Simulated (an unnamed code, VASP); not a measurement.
**One calculation of ZnSe, two programs**

Contents of POSCAR:

```
ZnSe
1.0
    0.0000000000      2.9077674890      2.9077674890
    2.9077674890      0.0000000000      2.9077674890
    2.9077674890      2.9077674890      0.0000000000
Zn Se
1 1
Direct
    0.0000000000      0.0000000000      0.0000000000
    0.2500000000      0.2500000000      0.2500000000
```

Contents of INCAR.step1:

```
SYSTEM = ZnSe
PREC     = Accurate       ! precision mode
ENCUT    = 520            ! plane-wave cutoff, eV
EDIFF    = 1E-5           ! SCF threshold, eV
ISMEAR   = -1             ! smearing method
SIGMA    = 0.05           ! smearing width, eV
LREAL    = .FALSE.        ! projectors in reciprocal space
LASPH    = .TRUE.         ! aspherical terms in the spheres
NELM     = 80             ! most SCF steps
ALGO     = Normal         ! electronic algorithm
ISIF     = 2              ! what is computed and relaxed
LWAVE    = .TRUE.         ! write WAVECAR
LCHARG   = .FALSE.        ! write CHGCAR
NBANDS   = 16             ! bands
GGA      = PE             ! functional
```

File INCAR.step2:

```
SYSTEM = ZnSe
PREC     = Accurate       ! precision mode
ENCUT    = 520            ! plane-wave cutoff, eV
EDIFF    = 1E-7           ! SCF threshold, eV
ISMEAR   = -1             ! smearing method
SIGMA    = 0.05           ! smearing width, eV
LREAL    = .FALSE.        ! projectors in reciprocal space
LASPH    = .TRUE.         ! aspherical terms in the spheres
NELM     = 80             ! most SCF steps
ALGO     = Normal         ! electronic algorithm
ISIF     = 2              ! what is computed and relaxed
LWAVE    = .FALSE.        ! write WAVECAR
LCHARG   = .FALSE.        ! write CHGCAR
GGA      = PE             ! functional
LHFCALC  = .TRUE.         ! exact exchange
HFSCREEN = 0.2079         ! screening, 1/A
PRECFOCK = Normal       
NBANDS   = 16             ! bands
ISTART   = 1
```

Contents of KPOINTS:

```
Automatic mesh
0
G
  4 4 4
  0 0 0
```

Input for the unnamed code:

```yaml
crystal:
  lattice:
    - [0.0, 2.907767488964, 2.907767488964]
    - [2.907767488964, 0.0, 2.907767488964]
    - [2.907767488964, 2.907767488964, 0.0]
  atoms:
    - { symbol: Zn, position: [0.0, 0.0, 0.0] }
    - { symbol: Se, position: [0.25, 0.25, 0.25] }
kpoints:
  mp_grid: { grid: [4, 4, 4] }
hamiltonian:
  xc: hse06
  pseudopotentials: { kind: paw }
scf:
  occupations: { method: fermi_dirac, width: 0.05 }
  convergence: { dr2_threshold: "1e-10 eV" }
  exx: { energy_threshold: "2e-8 eV", singularity: regularized }
output:
  forces: true
  stress: true
  eigenvalues: true
```

Alike in both runs: task single point; functional HSE06; k mesh 4 × 4 × 4; occupations fermi-dirac, width 0.05 eV; no spin polarisation.

|  | VASP | unnamed code |
| --- | --- | --- |
| version | VASP 6.6.1 | unnamed-code development build |
| potentials or method | VASP PAW PBE potentials, release 64 (Zn, Se), cutoff 520 eV | plane waves, PAW datasets (generated soft set 1) |
| valence electrons in the cell | 18 | 28 |

VASP gave:

```
gap on the k mesh at the Fermi level (eV) : 2.08
```

**Question.** Which values does the unnamed code return?

**Answer.** gap on the k mesh at the Fermi level (eV): 2.09.

With one functional, cell and mesh, what is left measures potentials, basis and numerics. VASP's potentials hold 18 valence electrons a cell and the unnamed code's 28, so a difference there can come from the potentials and not from the codes.

The k mesh is coarse, so the values compare programs but aren't converged.

The command was `mpirun -np 1 vasp_std > vasp.out`.
